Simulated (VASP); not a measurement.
A run of VASP 6.6.1 is set up as follows.

Contents of POSCAR:

```
Hf2N
1.0
    0.0000000000      3.0865200000      3.0865200000
    3.0865200000      0.0000000000      3.0865200000
    3.0865200000      3.0865200000      0.0000000000
Hf N
2 1
Direct
    0.2500000000      0.2500000000      0.2500000000
    0.0000000000      0.0000000000      0.0000000000
    0.7500000000      0.7500000000      0.7500000000
```

INCAR.step1

```
SYSTEM = Hf2N
  ALGO = Normal
  EDIFF = 1E-5
  ENCUT = 520
  GGA = PE
  ISIF = 2
  ISMEAR = -1
  LASPH = .TRUE.
  LCHARG = .FALSE.
  LREAL = .FALSE.
  LWAVE = .TRUE.
  NBANDS = 20
  NELM = 60
  PREC = Accurate
  SIGMA = 0.05
```

Contents of INCAR.step2:

```
SYSTEM = Hf2N
  AEXX = 0.1
  ALGO = Normal
  EDIFF = 1E-7
  ENCUT = 520
  GGA = PE
  HFSCREEN = 0.2
  ISIF = 2
  ISMEAR = -1
  ISTART = 1
  LASPH = .TRUE.
  LCHARG = .FALSE.
  LHFCALC = .TRUE.
  LREAL = .FALSE.
  LWAVE = .FALSE.
  NBANDS = 20
  NELM = 60
  PREC = Accurate
  PRECFOCK = Normal
  SIGMA = 0.05
```

File KPOINTS:

```
k-points
0
G
  4 4 4
  0 0 0
```

Potentials or basis: VASP PAW PBE potentials, release 64 (Hf_pv, N).

Run with:

```bash
$ cat potpaw_PBE.64/Hf_pv/POTCAR potpaw_PBE.64/N/POTCAR > POTCAR
$ cp INCAR.step1 INCAR
$ mpirun -np 1 vasp_std > vasp.out
$ cp INCAR.step2 INCAR
$ mpirun -np 1 vasp_std > vasp.out
```

(1) What does it give for the pressure?

(2) Predict the band gap on the k mesh.

Results:

(1) -1.1 GPa.

(2) zero (an odd number of electrons rules out a gap without spin polarisation).

Caveat: the k points lie up to 0.44 Å⁻¹ apart, too coarse for converged energies and pressures of a metal; the PAW data sets were made with another functional, which shifts forces and pressure a little; spin-orbit coupling is left out, which moves the levels of the heavy elements.

Run time: the VASP run behind this (3 atoms in its input) needed 77 min of wall time on one MPI rank of Intel Xeon 8259CL. The host was shared with other jobs, which can slow a run.
